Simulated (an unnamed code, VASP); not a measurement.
**One calculation of La3Ir5, two programs**

File INCAR:

```
SYSTEM = La3Ir5
  PREC = Accurate
  ENCUT = 520
  EDIFF = 1E-6
  ISMEAR = 0
  SIGMA = 0.1
  LREAL = .False.
  LASPH = .True.
  NELM = 150
  ALGO = Normal
  ISIF = 2
  LWAVE = .False.
  LCHARG = .False.
  ISPIN = 2
  MAGMOM = 0 0 0 1 1 1 1 1
  LORBIT = 11
  LMAXMIX = 6
  GGA = PE
  NBANDS = 53
```

The input KPOINTS:

```
Automatic mesh
0
Gamma
  4 4 4
  0 0 0
```

Contents of POSCAR:

```
La3Ir5
1.0
   -3.4518686232      3.4518686232      3.4518686232
    3.4518686232     -3.4518686232      3.4518686232
    3.4518686232      3.4518686232     -3.4518686232
La Ir
3 5
Direct
    0.0000000000      0.5000000000      0.5000000000
    0.5000000000      0.5000000000      0.0000000000
    0.5000000000      0.0000000000      0.5000000000
    0.0000000000      0.0000000000      0.0000000000
    0.0000000000      0.0000000000      0.5000000000
    0.0000000000      0.5000000000      0.0000000000
    0.5000000000      0.0000000000      0.0000000000
    0.5000000000      0.5000000000      0.5000000000
```

Input for the unnamed code:

```yaml
crystal:
  lattice:
    - [-3.4518686232, 3.4518686232, 3.4518686232]
    - [3.4518686232, -3.4518686232, 3.4518686232]
    - [3.4518686232, 3.4518686232, -3.4518686232]
  atoms:
    - { symbol: La, position: [0.0, 0.5, 0.5] }
    - { symbol: La, position: [0.5, 0.5, 0.0] }
    - { symbol: La, position: [0.5, 0.0, 0.5] }
    - { symbol: Ir, position: [0.0, 0.0, 0.0], spin: 1.0 }
    - { symbol: Ir, position: [0.0, 0.0, 0.5], spin: 1.0 }
    - { symbol: Ir, position: [0.0, 0.5, 0.0], spin: 1.0 }
    - { symbol: Ir, position: [0.5, 0.0, 0.0], spin: 1.0 }
    - { symbol: Ir, position: [0.5, 0.5, 0.5], spin: 1.0 }
basis:
  ecutwfc: 420
kpoints:
  mp_grid: { grid: [4, 4, 4] }
hamiltonian:
  xc: pbe
scf:
  occupations: { method: gaussian, width: 0.1 }
  lower_state_search: "off"
output:
  forces: true
  stress: true
  eigenvalues: true
  populations: true
magnetization:
  spin_polarized: true
```

Change from the starting cell: species swapped into the Fe5Co3 type (Im-3m, No. 229).

Alike in both runs: task single point; functional PBE; k mesh 4 × 4 × 4; occupations gaussian, width 0.1 eV; collinear spin.

```csv
,VASP,unnamed code
version,VASP 6.6.1,unnamed code
potentials or method,"VASP PAW PBE potentials, release 64 (La, Ir)","scalar-relativistic, plane waves, PAW"
plane-wave cutoff (eV),520,420
valence electrons in the cell,78,118
```

```csv
,VASP,unnamed code,unnamed code less VASP
gap on the k mesh at the Fermi level (eV),none,none,-
pressure (GPa),0.0,0.0,-0.01
net moment per atom (μB),0.00,0.00,0.000
```

A gap of «none» marks a metal or a gap that the smearing closes. The functional is the same, so the differences come from potentials, cutoffs and numerics. VASP's potentials hold 78 valence electrons a cell and the unnamed code's 118, so a difference there can come from the potentials and not from the codes. The unnamed code's warnings: seeded moment not kept.

Neither program's run includes spin-orbit coupling.

Time and hardware:

- unnamed code: 46 s of wall time on 1 thread of an Intel Xeon Platinum 8259CL (Skylake/Cascade Lake), started by `dft run input.yaml --threads 1 --pin off --max-ram 2560MiB --backend cpu --events-out ev --progress --plain --runs-dir out`.

Each run was timed once on a shared host, so it is rough. A run may also have computed things that aren't shown. The unnamed code was a development build.
